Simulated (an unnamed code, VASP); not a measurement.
# One calculation of Si4N, two programs

```
Si N
1.0
    -2.21119    2.59328    3.84743
     2.21119   -2.59328    3.84743
     2.21119    2.59328   -3.84743
Si N
4 1
Cartesian
  0.0000 0.0000 2.1668
  0.0000 0.0000 5.5280
  0.0000 2.5933 2.6693
  2.2112 0.0000 1.1781
  0.0000 0.0000 3.8474
```

Alike in both runs: functional PBE; k mesh 12 × 12 × 12; occupations gaussian, width 0.1 eV; no spin polarisation.

The unnamed code relaxed the structure, and its values are those at the end. VASP's run is a single point on that final structure, the one shown.

|  | VASP | unnamed code |
| --- | --- | --- |
| version | VASP 6.6.1 | unnamed code |
| potentials or method | VASP PAW PBE potentials, release 64 (Si, N) | scalar-relativistic, plane waves, PAW |
| plane-wave cutoff (eV) | 520 | 420 |
| valence electrons in the cell | 21 | 21 |

|  | VASP | unnamed code | unnamed code less VASP |
| --- | --- | --- | --- |
| gap on the k mesh at the Fermi level (eV) | none | none | - |
| pressure (GPa) | -0.1 | 0.0 | +0.10 |

A gap of «none» marks a metal or a gap that the smearing closes.

How long it took:

- unnamed code: 8.9 min of wall time on 1 thread of an Arm Neoverse N1, started by `dft run input.yaml --threads 1 --pin off --max-ram 2560MiB --backend cpu --events-out ev --progress --plain --runs-dir out`.

Each time is that of a single run on a shared host, so it is rough. The unnamed code's time covers its whole relaxation, of 11 steps. The unnamed code was a development build.
